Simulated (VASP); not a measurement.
# RbCdCO3F: single point with PBE+D3(BJ)

RbCdCO3F:

```xyz
7
Lattice="5.1302 0.0000 0.0000 -2.5651 4.4429 0.0000 0.0000 0.0000 4.5895" Properties=species:S:1:pos:R:3 pbc="T T T"
Rb    0.0000    0.0000    0.0000
Cd    2.5651    1.4810    2.2947
C     0.0000    2.9619    2.2947
O     0.0000    1.6713    2.2947
O    -1.1178    3.6073    2.2947
O     1.1178    3.6073    2.2947
F     2.5651    1.4810    0.0000
```

* Program: VASP 6.6.1
* Task: single point
* Functional: PBE
* Dispersion: D3(BJ)
* Potentials or basis: VASP PAW PBE potentials, release 64 (Rb_sv, Cd_sv_GW, C, O, F)
* Cutoff: 700 eV
* k mesh: 6 × 6 × 6
* Occupations: gaussian, width 0.02 eV
* Spin: no spin polarisation

```json
{
  "Pressure": "0.2 GPa",
  "Largest force": "0.256 eV/Å",
  "Band gap on the k mesh": "1.68 eV",
  "Dispersion energy per atom": "-0.143 eV"
}
```

Forces on the atoms (eV/Å):
```
Rb   0.000  0.000  0.000
Cd   0.000  0.000  0.000
C    0.000  0.000  0.000
O    0.000 -0.256  0.000
O   -0.222  0.128  0.000
O    0.222  0.128  0.000
F    0.000  0.000  0.000
```

Stress tensor (GPa, compression positive):
```
 0.49  0.00  0.00
 0.00  0.49  0.00
 0.00  0.00 -0.25
```

Levels at points of the mesh, in eV from the valence-band top:
| k point | band 25 | band 26 | band 27 | band 28 | band 29 | band 30 | band 31 | band 32 | band 33 | band 34 |
| --- | --- | --- | --- | --- | --- | --- | --- | --- | --- | --- |
| (0.00, 0.00, 0.00) | -1.74 | -1.74 | -1.46 | -1.46 | 0.00 | 1.68 | 6.03 | 6.32 | 8.82 | 8.82 |
| (0.50, 0.00, 0.00) | -2.76 | -1.91 | -1.45 | -1.21 | -0.14 | 3.87 | 5.90 | 6.15 | 8.57 | 9.16 |
| (0.00, 0.00, 0.50) | -1.90 | -1.90 | -1.24 | -1.24 | 0.00 | 3.71 | 5.26 | 6.21 | 8.98 | 8.98 |
| (0.50, 0.00, 0.50) | -2.17 | -1.59 | -1.45 | -1.24 | -0.14 | 5.14 | 6.04 | 6.86 | 7.67 | 8.38 |

Run time: 5.1 min on 1 thread of Intel(R) Xeon(R) 6975P-C (Granite Rapids) (shared host), peak memory 0.43 GiB.

A k mesh can miss the band edges.
